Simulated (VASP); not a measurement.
Write the native input for VASP 6.6.1 that does the following.

```
Task                   : single point
Functional             : PBE
Potentials or basis    : VASP PAW PBE potentials, release 64 (Co, O)
Cutoff                 : 600 eV
k mesh                 : 3 × 3 × 3
Occupations            : fermi-dirac, width 0.1 eV
Spin                   : collinear spin, antiferromagnetic start
Starting moments       : [-0.95, 0.95, 0.0, 0.0] μB
Hubbard terms          : Co d U = 5.0 eV
Dipole correction      : no
Further INCAR settings : ALGO = Normal; EDIFF = 1e-06; NBANDS = 27
```

The structure of CoO lies in POSCAR:

```
CoO
1.0
    4.3878000000      2.1939000000      2.1939000000
    2.1939000000      4.3878000000      2.1939000000
    2.1939000000      2.1939000000      4.3878000000
Co O
2 2
Direct
    0.0011332200      0.0012692300      0.0002703700
    0.4983809800      0.4998757200      0.5008450600
    0.2503678800      0.2507933400      0.2489918000
    0.7487183500      0.7495913300      0.7487786300
```

These files were run (other wordings do the same):

INCAR

```
PREC = Accurate ; ENCUT = 600
EDIFF = 1E-6 ; ISMEAR = -1
SIGMA = 0.1 ; LREAL = F
LASPH = T ; NELM = 200
ALGO = Normal ; ISIF = 2
LWAVE = F ; LCHARG = F
ISPIN = 2 ; MAGMOM = -0.95 0.95 0 0
LORBIT = 11 ; LMAXMIX = 4
LDAU = T ; LDAUTYPE = 2
LDAUL = 2 -1 ; LDAUU = 5 0
LDAUJ = 0 0 ; LDAUPRINT = 1
GGA = PE ; NBANDS = 27
GGA_COMPAT = F
```

KPOINTS

```
regular mesh
0
Gamma
  3 3 3
```

Potentials or basis: VASP PAW PBE potentials, release 64 (Co, O).

Command:

```sh
$ cat potpaw_PBE.64/Co/POTCAR potpaw_PBE.64/O/POTCAR > POTCAR
$ mpirun -np 1 vasp_std > vasp.out
```

Results of the run:

- Pressure: -13.1 GPa
- Largest force: 0.184 eV/Å
- Net moment: -0.05 μB per cell
- Site moments: Co -2.75, +2.71; O -0.01 μB
- Valence electrons inside the program's atomic spheres: Co 7.68, 7.69; O 4.96

Caveat: the k points lie up to 0.79 Å⁻¹ apart.

It took 7.9 min on 1 thread of Intel Xeon 8481C (shared host), peak memory 0.41 GiB.
